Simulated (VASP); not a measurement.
Fe2As2Os, 5 atoms in the cell. The typed cell holds 5 atoms: a = 3.653 Å, b = 3.643 Å, c = 6.530 Å, α = 74.02°, β = 74.11°, γ = 90.05°. 

```yaml
Program: VASP 6.6.1
Task: single point
Functional: PBE
Potentials_or_basis: VASP PAW PBE potentials, release 64 (Os, As, Fe)
Cutoff: 600 eV
k_mesh: 5 × 5 × 3, shifted
Occupations: fermi-dirac, width 0.1 eV
Spin: no spin polarisation
Dipole_correction: no
Further_INCAR_settings: ALGO = Normal; EDIFF = 1e-06; NBANDS = 25
```

Potentials or basis: VASP PAW PBE potentials, release 64 (Os, As, Fe).

Command:

```console
$ cat potpaw_PBE.64/Os/POTCAR potpaw_PBE.64/As/POTCAR potpaw_PBE.64/Fe/POTCAR > POTCAR
$ mpirun -np 1 vasp_std > vasp.out
```

Hardware: 1 thread of Intel Xeon 8481C (shared host).

Question: How long does it take, and how much memory?

Answer: Wall time 2.7 min on 1 thread of Intel Xeon 8481C (shared host), peak memory 0.27 GiB. Counts: scf iterations 18, k points 38.
